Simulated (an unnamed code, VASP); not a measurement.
# RuC2: VASP beside the unnamed code

```xyz
9
Lattice="4.7961 0.0000 0.0000 -2.3980 4.1535 0.0000 0.0000 0.0000 5.2763" Properties=species:S:1:pos:R:3 pbc="T T T"
Ru    2.2302    0.0000    1.7588
Ru   -1.1151    1.9314    3.5176
Ru    1.2829    2.2221    0.0000
C     1.3381    1.1298    1.1239
C     3.1486    0.5940    2.8826
C     2.7074    2.4298    4.6414
C     0.3093    1.7237    4.1525
C    -1.0599    3.0238    2.3937
C     0.7506    3.5596    0.6349
```

Alike in both runs: task single point; functional PBE; k mesh 6 × 6 × 4; occupations gaussian, width 0.1 eV; no spin polarisation.

|  | VASP | unnamed code |
| --- | --- | --- |
| version | VASP 6.6.1 | unnamed code |
| potentials or method | VASP PAW PBE potentials, release 64 (Ru_pv, C) | scalar-relativistic, plane waves, PAW |
| plane-wave cutoff (eV) | 520 | 420 |
| valence electrons in the cell | 66 | 72 |

```csv
,VASP,unnamed code,unnamed code less VASP
gap on the k mesh at the Fermi level (eV),none,none,-
rms of the force components (eV/Å),4.353,4.295,-0.0579
```

Atom by atom the forces differ by 0.065 eV/Å (rms over components). A gap of «none» marks a metal or a gap that the smearing closes. VASP's potentials hold 66 valence electrons a cell and the unnamed code's 72, so a difference there can come from the potentials and not from the codes.

Time and hardware:

|  | VASP | unnamed code |
| --- | --- | --- |
| wall time | not given | 10 s |
| run on | 1 core | 1 thread |
| processor | AMD EPYC 7R13 (Zen 3) | Arm Neoverse V2 |
| launch command | `mpirun -np 1 vasp_std > vasp.out` | `dft run input.yaml --threads 1 --pin off --max-ram 2560MiB --backend cpu --events-out ev --progress --plain --runs-dir out` |

Each run was timed once on a shared host, so it is rough. A run may also have computed things that aren't shown. The unnamed code was a development build. These times show the scale of the cost.
